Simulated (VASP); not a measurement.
Be6S:

```xyz
7
Lattice="3.4778 0.0000 0.0000 0.0000 3.4778 0.0000 0.0000 0.0000 6.4306" Properties=species:S:1:pos:R:3 pbc="T T T"
Be    1.7389    1.7389    0.0000
Be    0.0000    1.7389    1.1529
Be    1.7389    0.0000    5.2776
Be    0.0000    1.7389    5.2776
Be    1.7389    0.0000    1.1529
Be    0.0000    0.0000    0.0000
S     0.0000    0.0000    3.2153
```

The cell was generated, and may not be a known phase.

```yaml
Program: VASP 6.6.1
Task: relaxation of cell and atoms
Functional: PBE
Potentials_or_basis: VASP PAW PBE potentials, release 64 (Be, S)
Cutoff: 600 eV
k_mesh: 5 × 5 × 3
Occupations: gaussian, width 0.2 eV
Spin: no spin polarisation
```

At the start: pressure -2.1 GPa; volume 11.11 Å³/atom.

Q: Where does the relaxation end?

A: Over 13 steps the energy falls by 165.6 meV/atom and the volume is 9.65 Å³/atom (-13.2 %); space group P4/mmm (No. 123, to 0.1 Å) before and after.

The path:
```
step  energy change (eV)  largest force (eV/Å)  pressure (GPa)  volume (Å³)
   1              0.0000                1.5545           -2.07        77.78
   2             -0.4280                0.9695           -2.98        76.16
   3             -0.7668                0.0984           -3.02        73.12
   4             -0.7680                0.0385           -2.95        72.91
   5             -0.8649                0.1745            0.41        69.73
   6             -0.9089                0.3537            7.05        65.14
   7             -0.9451                0.3751            7.60        64.73
   8             -1.0208                0.2507            8.79        63.47
   9             -1.0222                0.2163            9.16        63.05
  10             -1.0824                0.1545            6.78        64.13
  11             -1.1560                0.0018            0.98        67.19
  12             -1.1564                0.0125            0.60        67.42
  13             -1.1591                0.0181            0.48        67.54
```

Final structure:
```xyz
7
Lattice="3.2176 0.0000 0.0000 0.0000 3.2176 0.0000 0.0000 0.0000 6.5233" Properties=species:S:1:pos:R:3 pbc="T T T"
Be    1.6088    1.6088    0.0000
Be    0.0000    1.6088    1.5232
Be    1.6088    0.0000    5.0001
Be    0.0000    1.6088    5.0001
Be    1.6088    0.0000    1.5232
Be    3.2176    0.0000    0.0000
S     3.2176    0.0000    3.2617
```

Caveat: the k points lie up to 0.39 Å⁻¹ apart in the final cell, too coarse for converged energies and pressures of a metal.

Run time: the PBE cell relaxation behind this (7 atoms in its input) took 2.1 min of wall time on one MPI rank of Intel Xeon 8481C. Launch command: `mpirun -np 1 vasp_std > vasp.out`. The host was shared with other jobs, which can slow a run.
